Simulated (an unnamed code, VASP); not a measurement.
Os in VASP and in the unnamed code

INCAR

```
SYSTEM = Os
PREC = Accurate
ENCUT = 520
EDIFF = 1E-7
ISMEAR = 0
SIGMA = 0.3
LREAL = .False.
LASPH = .True.
NELM = 80
ALGO = Normal
ISIF = 2
LWAVE = .False.
LCHARG = .False.
GGA = CA
NBANDS = 15
```

The input KPOINTS:

```
Automatic mesh
0
Gamma
  13 13 8
  0 0 0
```

File POSCAR:

```
Os
1.0
    2.7175247593      0.0000000000      0.0000000000
   -1.3587623796      2.3534454770      0.0000000000
    0.0000000000      0.0000000000      4.2844606214
Os
2
Direct
    0.3333333333      0.6666666667      0.2500000000
    0.6666666667      0.3333333333      0.7500000000
```

Input for the unnamed code:

```yaml
crystal:
  lattice:
    - [2.7175247593, 0.0, 0.0]
    - [-1.3587623796, 2.353445477, 0.0]
    - [0.0, 0.0, 4.2844606214]
  atoms:
    - { symbol: Os, position: [0.3333333333, 0.6666666667, 0.25] }
    - { symbol: Os, position: [0.6666666667, 0.3333333333, 0.75] }
hamiltonian:
  xc: lda
  pseudopotentials:
    kind: paw
    paw:
      Os: "pseudopotentials/Os.paw"
basis:
  ecutwfc: 420
  fft_grid_basis: typed
kpoints:
  mp_grid: { grid: [13, 13, 8], shift: [0, 0, 0] }
magnetization:
  spin_polarized: false
scf:
  occupations: { method: gaussian, width: 0.3 }
  lower_state_search: "off"
output:
  stress: true
```

Alike in both runs: task single point; functional LDA; k mesh 13 × 13 × 8; occupations gaussian, width 0.3 eV; no spin polarisation.

```csv
,VASP,unnamed code
version,VASP 6.6.1,unnamed code
potentials or method,"VASP PAW LDA potentials, release 64 (Os), cutoff 520 eV","plane waves (420 eV) with PAW, scalar-relativistic"
valence electrons in the cell,16,32
```

```tsv
	VASP	unnamed code	unnamed code less VASP
pressure (GPa)	1.1	0.1	-0.99
traceless stress, the component that is largest in VASP (GPa)	-0.39	-0.30	+0.089
```

LDA's correlation is that of Perdew and Zunger in VASP and of Perdew and Wang (1992) in the unnamed code. VASP's potentials hold 16 valence electrons a cell and the unnamed code's 32, so a difference there can come from the potentials and not from the codes.

Neither program's run includes spin-orbit coupling.

Time and hardware:

|  | VASP | unnamed code |
| --- | --- | --- |
| wall time | not given | 1.1 s |
| run on | 1 core | 2 threads |
| processor | Intel Xeon Platinum 8259CL (Skylake/Cascade Lake) | Arm Neoverse V2 |
| launch command | `mpirun -np 1 vasp_std > vasp.out` | `dft run input.yaml --threads 2 --pin off --max-ram 5120MiB --backend cpu --events-out ev --progress --plain --runs-dir out` |

Each time is that of a single run on a shared host, so it is rough. A run may also have computed things that aren't shown. The unnamed code was a development build. These times show the scale of the cost.
